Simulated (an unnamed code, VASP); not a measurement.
# Al3GaN4: VASP beside the unnamed code

```
CELL_PARAMETERS angstrom
5.00188 0.00000 0.00010
0.00000 3.10415 0.00000
-0.00323 0.00000 5.37235
ATOMIC_POSITIONS crystal
Al 0.50031 0.50000 0.16735
Al 0.00088 0.50000 0.83477
Al 0.00109 0.00000 0.33172
Ga 0.49931 0.00000 0.66622
N 0.11152 0.00000 0.66635
N 0.12243 0.50000 0.16713
N 0.62494 0.50000 0.83988
N 0.62312 0.00000 0.32658
```

Alike in both runs: functional LDA; k mesh 6 × 8 × 4; occupations gaussian, width 0.02 eV; no spin polarisation.

The unnamed code relaxed the structure, and its values are those at the end. VASP's run is a single point on that final structure, the one shown.

|  | VASP | unnamed code |
| --- | --- | --- |
| version | VASP 6.6.1 | unnamed code |
| potentials or method | VASP PAW LDA potentials, release 64 (Al, Ga_d, N) | scalar-relativistic, plane waves, PAW |
| plane-wave cutoff (eV) | 520 | 420 |
| valence electrons in the cell | 42 | 42 |

```tsv
	VASP	unnamed code	unnamed code less VASP
gap on the k mesh at the Fermi level (eV)	3.78	3.77	-0.011
least direct gap on the mesh (eV)	3.78	3.77	-0.011
pressure (GPa)	0.8	0.0	-0.80
rms of the force components (eV/Å)	0.010	0.000	-0.0096
```

LDA's correlation is that of Perdew and Zunger in VASP and of Perdew and Wang (1992) in the unnamed code.

How long it took:

|  | VASP | unnamed code |
| --- | --- | --- |
| wall time | not given | 55 s |
| run on | 1 core | 4 threads |
| processor | AMD EPYC 9R45 (Zen 5) | Intel Xeon at 2.5 GHz (Skylake/Cascade Lake) |
| launch command | `mpirun -np 1 vasp_std > vasp.out` | `dft run input.yaml --threads 4 --pin off --max-ram 12288MiB --backend cpu --events-out ev --progress --plain --runs-dir out` |

Each run was timed once on a host shared with other jobs, which can slow it. The unnamed code's time covers its whole relaxation, of 7 steps. The unnamed code was a development build. These times show the scale of the cost.
